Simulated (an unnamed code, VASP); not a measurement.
# One calculation of Re, two programs

```xyz
13
Lattice="5.5200 0.0000 0.0000 -4.1400 7.1707 0.0000 0.0000 0.0000 4.4574" Properties=species:S:1:pos:R:3 pbc="T T T"
Re   -0.1210    0.2389   -0.0232
Re    0.2240    1.6338    2.3776
Re   -1.0364    2.6199    0.2628
Re   -1.1776    4.1358    2.3362
Re   -2.6522    4.4961   -0.0569
Re   -2.9684    6.1623    1.5732
Re    2.2725   -0.4468   -0.9231
Re    3.0190    2.0022    2.8191
Re    1.4505    2.4046    0.2319
Re    1.4426    3.9592    2.3443
Re    0.1676    4.9322    0.1832
Re    0.3260    6.3139    2.4716
Re    3.1487    0.5608    0.9877
```

Alike in both runs: functional LDA; k mesh 4 × 3 × 4; occupations gaussian, width 0.05 eV; no spin polarisation.

The unnamed code relaxed the structure, and its values are those at the end. VASP's run is a single point on that final structure, the one shown.

|  | VASP | unnamed code |
| --- | --- | --- |
| version | VASP 6.6.1 | unnamed code |
| potentials or method | VASP PAW LDA potentials, release 64 (Re_sv_GW) | scalar-relativistic, plane waves, PAW |
| plane-wave cutoff (eV) | 410 | 420 |
| valence electrons in the cell | 195 | 195 |

```csv
,VASP,unnamed code,unnamed code less VASP
rms of the force components (eV/Å),0.012,0.006,-0.0063
```

LDA's correlation is that of Perdew and Zunger in VASP and of Perdew and Wang (1992) in the unnamed code.

Neither program's run includes spin-orbit coupling.

How long it took:

|  | unnamed code | VASP |
| --- | --- | --- |
| wall time | 145 s | not given |
| run on | 4 threads | 1 core |
| processor | Intel Xeon Platinum 8488C (Sapphire Rapids) | Intel Xeon Platinum 8259CL (Skylake/Cascade Lake) |
| launch command | `dft run input.yaml --threads 4 --pin off --max-ram 10240MiB --backend cpu --events-out ev --progress --plain --runs-dir out` | `mpirun -np 1 vasp_std > vasp.out` |

Each run was timed once on a host shared with other jobs, which can slow it. The unnamed code's time covers its whole relaxation, of 20 steps. The unnamed code was a development build.
